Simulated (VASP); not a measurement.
# GaCuSe2: single point with PBE

The system is GaCuSe2.

```
Se Ga Cu
1.0
     3.77442    0.00000    0.00000
     0.00000    3.77442    0.00000
     0.00000    0.00000    5.26589
Se Ga Cu
2 1 1
Direct
  0.50791 0.51412 0.00523
  0.00298 0.99626 0.49986
  0.50608 0.50426 0.50745
  0.01200 0.98956 0.01023
```

This cell differs from its parent crystal: atoms moved at random.

```
Program             : VASP 6.6.1
Task                : single point
Functional          : PBE
Potentials or basis : VASP PAW PBE potentials, release 64 (Se, Ga_d, Cu)
Cutoff              : 520 eV
k mesh              : 7 × 7 × 5
Occupations         : fermi-dirac, width 0.05 eV
Spin                : no spin polarisation
```

The pressure is 0.5 GPa. The largest force is 0.163 eV/Å and the band gap on the k mesh is zero (band 18 reaches 5.76 eV, above the bottom of band 19 at 3.63 eV).

Forces in eV/Å, atoms in the order of the input:
```
Se   0.006 -0.144 -0.024
Se   0.049  0.109  0.111
Ga  -0.020 -0.085  0.013
Cu  -0.035  0.120 -0.100
```

Stress tensor (GPa, compression positive):
```
 0.79 -0.03  0.00
-0.03  0.67  0.03
 0.00  0.03  0.06
```

Levels at points of the mesh, in eV from the Fermi level:
```csv
k point,band 15,band 16,band 17,band 18,band 19,band 20,band 21,band 22
"(0.00, 0.00, 0.00)",-2.37,-2.24,-1.23,-0.99,-0.99,1.22,4.10,7.75
```

Run time: 4.4 min on 1 thread of Intel(R) Xeon(R) 6975P-C (Granite Rapids), with other jobs on the host, peak memory 0.36 GiB.

Caveat: the cell differs from its parent crystal (atoms moved at random).
